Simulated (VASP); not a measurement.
# As3Ru (Pm-3m) in VASP: notebook

As3Ru is run at these levels: PBE; tasks: relaxation of cell and atoms, single point.

Program: VASP 6.6.1. These are calculated values, not measurements. Logs are shortened: lines on timing, memory, paths and dates and some standing lists are left out, and cuts for length are marked.

## Step 1: The cell of the first run

The structure is cubic, space group Pm-3m (No. 221). The conventional cell has a = 4.412 Å, b = 4.412 Å, c = 4.412 Å, α = 90.00°, β = 90.00°, γ = 90.00°. Within 4.1 Å of As (site symmetry 4/mmm) lie 8 As at 3.12 Å and 4 Ru at 3.12 Å. Within 4.1 Å of Ru (site symmetry m-3m) lie 12 As at 3.12 Å.

The cell was generated, and may not be a known phase.

## Step 2: Relaxation of cell and atoms, PBE

INCAR

```
ALGO = Normal
EDIFF = 1E-7
EDIFFG = -0.04
ENCUT = 500
GGA = PE
GGA_COMPAT = False
IBRION = 2
ISIF = 3
ISMEAR = 0
LASPH = True
LCHARG = False
LREAL = False
LWAVE = False
NELM = 120
NELMIN = 4
NSW = 90
PREC = Accurate
SIGMA = 0.1
```

KPOINTS

```
k-points
0
Gamma
  4 4 4
```

POSCAR

```
As3Ru
1.0
    4.4121663000      0.0000000000      0.0000000000
    0.0000000000      4.4121663000      0.0000000000
    0.0000000000      0.0000000000      4.4121663000
As Ru
3 1
Direct
    0.5000000000      0.5000000000      0.0000000000
    0.5000000000      0.0000000000      0.5000000000
    0.0000000000      0.5000000000      0.5000000000
    0.0000000000      0.0000000000      0.0000000000
```

Potentials or basis: VASP PAW PBE potentials, release 64 (As, Ru_pv).

Started as:

```bash
$ cat potpaw_PBE.64/As/POTCAR potpaw_PBE.64/Ru_pv/POTCAR > POTCAR
$ mpirun -np 1 vasp_std > vasp.out
```

OUTCAR:

```text
EDIFF = 1E-7
   EDIFFG = -0.04
   ENCUT = 500
   GGA = PE
   IBRION = 2
   ISIF = 3
   ISMEAR = 0
   LASPH = True
   LREAL = False
   NELM = 120
   NELMIN = 4
   NSW = 90
   PREC = Accurate

 ion  position               nearest neighbor table
   1  0.500  0.500  0.000-   4 3.12   4 3.12   4 3.12   4 3.12
   2  0.500  0.000  0.500-   4 3.12   4 3.12   4 3.12   4 3.12
   3  0.000  0.500  0.500-   4 3.12   4 3.12   4 3.12   4 3.12
   4  0.000  0.000  0.000-   1 3.12   2 3.12   3 3.12   2 3.12   3 3.12   1 3.12   3 3.12   3 3.12
                             1 3.12   2 3.12   2 3.12   1 3.12

  LATTYP: Found a simple cubic cell.
 ALAT       =     4.4121663000

  Lattice vectors:

 A1 = (   4.4121663000,   0.0000000000,   0.0000000000)
 A2 = (   0.0000000000,   4.4121663000,   0.0000000000)
 A3 = (   0.0000000000,   0.0000000000,   4.4121663000)

Analysis of symmetry for initial positions (statically):
=====================================================================
 Subroutine PRICEL returns:
 Original cell was already a primitive cell.

 Routine SETGRP: Setting up the symmetry group for a
 simple cubic supercell.

 Subroutine GETGRP returns: Found 48 space group operations
 (whereof 48 operations were pure point group operations)
 out of a pool of 48 trial point group operations.

The static configuration has the point symmetry O_h .

Analysis of symmetry for dynamics (positions and initial velocities):
=====================================================================
 Subroutine PRICEL returns:
 Original cell was already a primitive cell.

 Routine SETGRP: Setting up the symmetry group for a
 simple cubic supercell.

 Subroutine GETGRP returns: Found 48 space group operations
 (whereof 48 operations were pure point group operations)
 out of a pool of 48 trial point group operations.

The dynamic configuration has the point symmetry O_h .

 Subroutine INISYM returns: Found 48 space group operations
 (whereof 48 operations are pure point group operations),
 and found     1 'primitive' translations

----------------------------------------------------------------------------------------

                                     Primitive cell

  volume of cell :      85.8926

  direct lattice vectors                    reciprocal lattice vectors
     4.412166300  0.000000000  0.000000000     0.226646036  0.000000000  0.000000000
     0.000000000  4.412166300  0.000000000     0.000000000  0.226646036  0.000000000
     0.000000000  0.000000000  4.412166300     0.000000000  0.000000000  0.226646036

  length of vectors
     4.412166300  4.412166300  4.412166300     0.226646036  0.226646036  0.226646036

  position of ions in fractional coordinates (direct lattice)
     0.500000000  0.500000000  0.000000000
     0.500000000  0.000000000  0.500000000
     0.000000000  0.500000000  0.500000000
     0.000000000  0.000000000  0.000000000

  ion indices of the primitive-cell ions
   primitive index   ion index
                 1           1
                 2           2
                 3           3
                 4           4

----------------------------------------------------------------------------------------

 KPOINTS: k-points

Automatic generation of k-mesh.
 Grid dimensions read from file:
 generate k-points for:    4    4    4

 Generating k-lattice:

  Cartesian coordinates                     Fractional coordinates (reciprocal lattice)
     0.056661509  0.000000000  0.000000000     0.250000000  0.000000000  0.000000000
     0.000000000  0.056661509  0.000000000     0.000000000  0.250000000  0.000000000
     0.000000000  0.000000000  0.056661509     0.000000000  0.000000000  0.250000000

  Length of vectors
     0.056661509  0.056661509  0.056661509

  Shift w.r.t. Gamma in fractional coordinates (k-lattice)
     0.000000000  0.000000000  0.000000000

 Subroutine IBZKPT returns following result:
 ===========================================

 Found     10 irreducible k-points:

 Following reciprocal coordinates:
            Coordinates               Weight
  0.000000  0.000000  0.000000      1.000000
  0.250000  0.000000  0.000000      6.000000
  0.500000  0.000000  0.000000      3.000000
  0.250000  0.250000  0.000000     12.000000
  0.500000  0.250000  0.000000     12.000000
  0.500000  0.500000  0.000000      3.000000
  0.250000  0.250000  0.250000      8.000000
  0.500000  0.250000  0.250000     12.000000
  0.500000  0.500000  0.250000      6.000000
  0.500000  0.500000  0.500000      1.000000
   k-points           NKPTS =     10   k-points in BZ     NKDIM =     10   number of bands    NBANDS=     18
   number of dos      NEDOS =    301   number of ions     NIONS =      4
   total plane-waves  NPLWV =  32768
   dimension x,y,z NGX =    32 NGY =   32 NGZ =   32
   dimension x,y,z NGXF=    64 NGYF=   64 NGZF=   64
   ions per type =               3   1
   NGX,Y,Z   is equivalent  to a cutoff of  12.06, 12.06, 12.06 a.u.
   NGXF,Y,Z  is equivalent  to a cutoff of  24.11, 24.11, 24.11 a.u.
 SYSTEM =  unknown system
   PREC   = accura    normal or accurate (medium, high low for compatibility)
   ISTART =      0    job   : 0-new  1-cont  2-samecut
   ICHARG =      2    charge: 1-file 2-atom 10-const
   ISPIN  =      1    spin polarized calculation?
   LNONCOLLINEAR =      F non collinear calculations
   LSORBIT =      F    spin-orbit coupling
   LASPH  =      T    aspherical Exc in radial PAW
   ENCUT  =  500.0 eV  36.75 Ry    6.06 a.u.   8.04  8.04  8.04*2*pi/ulx,y,z
   NELM   =    120;   NELMIN=  4; NELMDL= -5     # of ELM steps
   EDIFF  = 0.1E-06   stopping-criterion for ELM
   LREAL  =      F    real-space projection
   EDIFFG = -.4E-01   stopping-criterion for IOM
   NSW    =     90    number of steps for IOM
   IBRION =      2    ionic relax: 0-MD 1-quasi-New 2-CG
   NFREE  =      1    steps in history (QN), initial steepest desc. (CG)
   ISIF   =      3    stress and relaxation
   ISYM   =      2    0-nonsym 1-usesym 2-fastsym
   POTIM  = 0.5000    time-step for ionic-motion
   TEBEG  =    0.0;   TEEND  =   0.0 temperature during run
   PSTRESS=    0.0 pullay stress
   NELECT =      29.0000    total number of electrons
   NUPDOWN=      -1.0000    fix difference up-down
   EMIN   =  10.00;   EMAX   =-10.00  energy-range for DOS
   EFERMI =   0.00;   METHOD = LEGACY
   ISMEAR =     0;   SIGMA  =   0.10  broadening in eV -4-tet -1-fermi 0-gaus
   EFERMI_NEDOS =   21; number of points for ismear=-14 and -15
   IALGO  =     38    algorithm
   IMIX   =      4    mixing-type and parameters
     AMIX     =   0.40;   BMIX     =  1.00
     AMIX_MAG =   1.60;   BMIX_MAG =  1.00
  volume/ion in A,a.u.               =      21.47       144.91
  Fermi-wavevector in a.u.,A,eV,Ry     =   1.139958  2.154209 17.680837  1.299505
  Thomas-Fermi vector in A             =   2.276661
   LORBIT       =      0    0 simple, 1 ext, 2 COOP (PROOUT), +10 PAW based schemes
   GGA     = PE    functional components
   LHFCALC =     F    Hartree Fock is set to
   AEXX    =    0.0000 exact exchange contribution
   IVDW    =     0    specifies the selected vdW correction
   LEPSILON=     F    determine dielectric tensor
   LRPA    =     F    only Hartree local field effects (RPA)
 conjugate gradient relaxation of ions
 non-spin polarized calculation
 Gauss-broadening in eV      SIGMA  =   0.10
  energy-cutoff  :      500.00
  volume of cell :       85.89
 maximum number of plane-waves:      2201
   NGX = 17   NGY = 17   NGZ = 17

--------------------------------------- Ionic step        1  -------------------------------------------

 number of electron      28.9999993 magnetization

 Free energy of the ion-electron system (eV)
  ---------------------------------------------------
  ext. energy  EPLUGINS =         0.00000000
  ---------------------------------------------------
  free energy    TOTEN  =       -20.35172089 eV

  energy without entropy =      -20.33651767  energy(sigma->0) =      -20.34411928

------------------------ aborting loop because EDIFF is reached ----------------------------------------

  FORCE on cell =-STRESS in cart. coord.  units (eV):
  Direction    XX          YY          ZZ          XY          YZ          ZX
  --------------------------------------------------------------------------------------
  -------------------------------------------------------------------------------------
  Total       -8.8427069     -8.8427069     -8.8427069     -0.0000000      0.0000000      0.0000000
  in kB     -164.9453937   -164.9453937   -164.9453937     -0.0000000      0.0000000      0.0000000
  external PRESSURE =    -164.9453937 kB  Pullay stress =       0.0000000 kB

 VOLUME and BASIS-vectors are now :
 -----------------------------------------------------------------------------
  energy-cutoff  :      500.00
  volume of cell :       85.89
      direct lattice vectors                 reciprocal lattice vectors
     4.412166300  0.000000000  0.000000000     0.226646036  0.000000000  0.000000000
     0.000000000  4.412166300  0.000000000     0.000000000  0.226646036  0.000000000
     0.000000000  0.000000000  4.412166300     0.000000000  0.000000000  0.226646036

 POSITION                                       TOTAL-FORCE (eV/Angst)
 -----------------------------------------------------------------------------------
      2.20608      2.20608      0.00000         0.000000      0.000000      0.000000
      2.20608      0.00000      2.20608         0.000000      0.000000      0.000000
      0.00000      2.20608      2.20608         0.000000      0.000000      0.000000
      0.00000      0.00000      0.00000         0.000000      0.000000      0.000000
 -----------------------------------------------------------------------------------
    total drift:                                0.000000     -0.000000     -0.000000

  FREE ENERGIE OF THE ION-ELECTRON SYSTEM (eV)
  ---------------------------------------------------
  free  energy   TOTEN  =       -20.3517208903 eV
[... 17 lines left out ...]
 VOLUME and BASIS-vectors are now :
 -----------------------------------------------------------------------------
  energy-cutoff  :      500.00
  volume of cell :       61.24
      direct lattice vectors                 reciprocal lattice vectors
     3.941613563  0.000000000  0.000000000     0.253703207  0.000000000 -0.000000000
    -0.000000000  3.941613563  0.000000000     0.000000000  0.253703207  0.000000000
     0.000000000  0.000000000  3.941613563    -0.000000000 -0.000000000  0.253703207

 POSITION                                       TOTAL-FORCE (eV/Angst)
 -----------------------------------------------------------------------------------
      1.97081      1.97081      0.00000         0.000000      0.000000      0.000000
      1.97081      0.00000      1.97081         0.000000      0.000000      0.000000
     -0.00000      1.97081      1.97081        -0.000000      0.000000      0.000000
      0.00000      0.00000      0.00000         0.000000      0.000000      0.000000
 -----------------------------------------------------------------------------------
    total drift:                                0.000000      0.000000     -0.000000

  FREE ENERGIE OF THE ION-ELECTRON SYSTEM (eV)
  ---------------------------------------------------
  free  energy   TOTEN  =       -21.1747438518 eV

  energy  without entropy=      -21.1636378088  energy(sigma->0) =      -21.16919083

--------------------------------------- Ionic step        3  -------------------------------------------

 number of electron      29.0000015 magnetization

 Free energy of the ion-electron system (eV)
  ---------------------------------------------------
  ext. energy  EPLUGINS =         0.00000000
  ---------------------------------------------------
  free energy    TOTEN  =       -21.49617243 eV

  energy without entropy =      -21.48552380  energy(sigma->0) =      -21.49084811

 E-fermi :   7.8911     XC(G=0): -11.6080

 val. band max:        7.8887101899   @ k =   0.5000   0.5000   0.5000
 cond. band min:       7.9757936025   @ k =   0.5000   0.5000   0.5000
 fundamental gap:      0.0870834126
 Fermi energy:         7.8911345862

 k-point     1 :       0.0000    0.0000    0.0000
  band No.  band energies     occupation
      1     -33.8673      2.00000
      2     -33.8673      2.00000
      3     -33.8673      2.00000
      4      -6.9342      2.00000
      5      -0.7120      2.00000
      6      -0.7120      2.00000
[... 10 lines left out ...]
     17       8.9114      0.00000
     18       8.9114      0.00000

 k-point     2 :       0.2500    0.0000    0.0000
  band No.  band energies     occupation
      1     -33.8702      2.00000
      2     -33.8670      2.00000
      3     -33.8670      2.00000
      4      -6.4334      2.00000
      5      -2.3632      2.00000
      6      -0.4363      2.00000
[... 10 lines left out ...]
     17       9.7276      0.00000
     18      10.5559      0.00000
[... 179 lines left out ...]
 VOLUME and BASIS-vectors are now :
 -----------------------------------------------------------------------------
  energy-cutoff  :      500.00
  volume of cell :       68.21
      direct lattice vectors                 reciprocal lattice vectors
     4.085871724  0.000000000  0.000000000     0.244745814  0.000000000 -0.000000000
    -0.000000000  4.085871724  0.000000000     0.000000000  0.244745814  0.000000000
     0.000000000  0.000000000  4.085871724    -0.000000000 -0.000000000  0.244745814

 POSITION                                       TOTAL-FORCE (eV/Angst)
 -----------------------------------------------------------------------------------
      2.04294      2.04294      0.00000         0.000000      0.000000      0.000000
      2.04294      0.00000      2.04294         0.000000      0.000000      0.000000
     -0.00000      2.04294      2.04294        -0.000000      0.000000      0.000000
      0.00000      0.00000      0.00000         0.000000      0.000000      0.000000
 -----------------------------------------------------------------------------------
    total drift:                                0.000000      0.000000     -0.000000

  FREE ENERGIE OF THE ION-ELECTRON SYSTEM (eV)
  ---------------------------------------------------
  free  energy   TOTEN  =       -21.4961724254 eV

  energy  without entropy=      -21.4855238043  energy(sigma->0) =      -21.49084811

 reached required accuracy - stopping structural energy minimisation
```

Run time: 35 s. Hardware: 1 thread of Intel Xeon 8481C, shared host; peak memory 0.19 GiB.

What came out:

- Free energy: -21.4962 eV
- Relaxed volume: 17.05 Å³/atom
- Relaxed cell: a = 4.086 Å, b = 4.086 Å, c = 4.086 Å, α = 90.00°, β = 90.00°, γ = 90.00°
- Space group after relaxing (to 0.1 Å): Pm-3m (No. 221)
- Energy gained by relaxing: 286.1 meV/atom
- Ionic steps: 3
- Pressure after relaxing: -0.2 GPa
- Band gap on the k mesh: zero (an odd number of electrons rules out a gap without spin polarisation)

The path:
```
step  energy change (eV)  largest force (eV/Å)  pressure (GPa)  volume (Å³)
   1              0.0000                0.0000          -16.49        85.89
   2             -0.8230                0.0000           16.57        61.24
   3             -1.1445                0.0000           -0.19        68.21
```

Final structure:
```cif
data_structure
_symmetry_space_group_name_H-M 'P 1'
_symmetry_Int_Tables_number 1
_cell_length_a 4.0859
_cell_length_b 4.0859
_cell_length_c 4.0859
_cell_angle_alpha 90.000
_cell_angle_beta 90.000
_cell_angle_gamma 90.000
_cell_volume 68.21
loop_
_atom_site_label
_atom_site_type_symbol
_atom_site_fract_x
_atom_site_fract_y
_atom_site_fract_z
_atom_site_occupancy
As1 As 0.50000 0.50000 0.00000 1
As2 As 0.50000 0.00000 0.50000 1
As3 As 0.00000 0.50000 0.50000 1
Ru1 Ru 0.00000 0.00000 0.00000 1
```

Caveat: the volume moved by over 15 % at a fixed basis, so the end points are rough; an odd number of electrons without spin polarisation forces a metal; a magnetic or distorted state may lie lower.

## Step 3: Single point, PBE

This run uses another cell than the first one, of 17.01 Å³/atom.

INCAR

```
SYSTEM = As3Ru
PREC = Accurate
ENCUT = 500
EDIFF = 1E-6
ISMEAR = 0
SIGMA = 0.1
LREAL = .FALSE.
LASPH = .TRUE.
NELM = 120
ALGO = Normal
ISIF = 2
LWAVE = .FALSE.
LCHARG = .FALSE.
GGA = PE
NBANDS = 22
GGA_COMPAT = .FALSE.
```

KPOINTS

```
regular mesh
0
G
  4 4 4
  0 0 0
```

POSCAR

```
As3Ru
1.0
    4.0823344314      0.0000000000      0.0000000000
    0.0000000000      4.0823344314      0.0000000000
    0.0000000000      0.0000000000      4.0823344314
As Ru
3 1
Direct
    0.5000000000      0.5000000000      0.0000000000
    0.5000000000      0.0000000000      0.5000000000
    0.0000000000      0.5000000000      0.5000000000
    0.0000000000      0.0000000000      0.0000000000
```

Potentials or basis: VASP PAW PBE potentials, release 64 (As, Ru_pv).

Started as:

```bash
$ cat potpaw_PBE.64/As/POTCAR potpaw_PBE.64/Ru_pv/POTCAR > POTCAR
$ mpirun -np 1 vasp_std > vasp.out
```

Wall time 20 s (1 thread of Intel Xeon 8481C, shared host); peak memory 0.17 GiB.

The run converged. Its results:

- Free energy: -21.4927 eV
- Pressure: 0.1 GPa
- Band gap on the k mesh: zero (an odd number of electrons rules out a gap without spin polarisation)

Levels at points of the mesh, in eV from the Fermi level:
```tsv
k point	band 11	band 12	band 13	band 14	band 15	band 16	band 17	band 18	band 19	band 20
(0.00, 0.00, 0.00)	-1.21	-1.21	-0.69	-0.69	0.74	1.02	1.02	1.02	3.98	3.98
(0.50, 0.00, 0.00)	-1.68	-1.68	-1.10	-0.63	-0.25	0.39	0.39	3.14	4.36	4.36
(0.50, 0.50, 0.00)	-1.60	-0.83	-0.83	-0.75	-0.57	-0.05	2.68	2.68	4.65	5.27
(0.50, 0.50, 0.50)	-0.49	-0.49	0.00	0.00	0.00	0.08	5.04	5.04	5.11	5.11
```

Caveat: the k points lie up to 0.38 Å⁻¹ apart, too coarse for converged energies and pressures of a metal; an odd number of electrons without spin polarisation forces a metal; a magnetic or distorted state may lie lower.

The gap in the log of VASP goes by the Fermi energy; the results here count the filled bands.